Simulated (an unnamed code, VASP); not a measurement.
## TiSi: VASP beside the unnamed code

The input INCAR:

```
SYSTEM = TiSi
ALGO = Fast
EDIFF = 1E-6
ENCUT = 520
GGA = PS
ISIF = 2
ISMEAR = 0
LASPH = .TRUE.
LCHARG = .FALSE.
LREAL = .FALSE.
LWAVE = .FALSE.
NBANDS = 42
NELM = 80
PREC = Accurate
SIGMA = 0.15
```

File KPOINTS:

```
k-points
0
G
  6 12 8
  0 0 0
```

File POSCAR:

```
TiSi
1.0
    6.4518128536      0.0000000000      0.0000000000
    0.0000000000      3.6224438911      0.0000000000
    0.0000000000      0.0000000000      4.9637974180
Ti Si
4 4
Direct
    0.6820751319      0.2500000000      0.3997946298
    0.3179248681      0.7500000000      0.6002053702
    0.8179248681      0.7500000000      0.8997946298
    0.1820751319      0.2500000000      0.1002053702
    0.5263273631      0.2500000000      0.8565057632
    0.4736726369      0.7500000000      0.1434942368
    0.9736726369      0.7500000000      0.3565057632
    0.0263273631      0.2500000000      0.6434942368
```

Input for the unnamed code:

```yaml
crystal:
  lattice:
    - [6.4518128536, 0.0, 0.0]
    - [0.0, 3.6224438911, 0.0]
    - [0.0, 0.0, 4.963797418]
  atoms:
    - { symbol: Ti, position: [0.6820751319, 0.25, 0.3997946298] }
    - { symbol: Ti, position: [0.3179248681, 0.75, 0.6002053702] }
    - { symbol: Ti, position: [0.8179248681, 0.75, 0.8997946298] }
    - { symbol: Ti, position: [0.1820751319, 0.25, 0.1002053702] }
    - { symbol: Si, position: [0.5263273631, 0.25, 0.8565057632] }
    - { symbol: Si, position: [0.4736726369, 0.75, 0.1434942368] }
    - { symbol: Si, position: [0.9736726369, 0.75, 0.3565057632] }
    - { symbol: Si, position: [0.0263273631, 0.25, 0.6434942368] }
basis:
  ecutwfc: 420
kpoints:
  mp_grid: { grid: [6, 12, 8] }
hamiltonian:
  xc: pbesol
scf:
  occupations: { method: gaussian, width: 0.15 }
output:
  forces: true
  stress: true
  eigenvalues: true
```

Change from the starting cell: mode 10 (256.3 1/cm) frozen in, largest displacement +0.150 Å.

Alike in both runs: task single point; functional PBEsol; k mesh 6 × 12 × 8; occupations gaussian, width 0.15 eV; no spin polarisation.

|  | VASP | unnamed code |
| --- | --- | --- |
| version | VASP 6.6.1 | unnamed code |
| potentials or method | VASP PAW PBE potentials, release 64 (Ti_sv, Si) | scalar-relativistic, plane waves, PAW |
| plane-wave cutoff (eV) | 520 | 420 |
| valence electrons in the cell | 64 | 64 |

```tsv
	VASP	unnamed code	unnamed code less VASP
gap on the k mesh at the Fermi level (eV)	none	none	-
pressure (GPa)	2.7	2.5	-0.17
traceless stress, the component that is largest in VASP (GPa)	-4.25	-4.23	+0.028
rms of the force components (eV/Å)	0.800	0.799	-0.0011
```

VASP's potentials were made for PBE, not for PBEsol. Atom by atom the forces differ by 0.002 eV/Å (rms over components). A gap of «none» marks a metal or a gap that the smearing closes. With one functional, cell and mesh, what is left measures potentials, basis and numerics.

Time and hardware:

- unnamed code: 20 s of wall time on 2 threads of an Intel Xeon Platinum 8259CL (Skylake/Cascade Lake), started by `dft run input.yaml --threads 2 --pin off --max-ram 5120MiB --backend cpu --events-out ev --progress --plain --runs-dir out`.

Each run was timed once on a host shared with other jobs, which can slow it. A run may also have computed things that aren't shown. The unnamed code was a development build. These times show the scale of the cost.
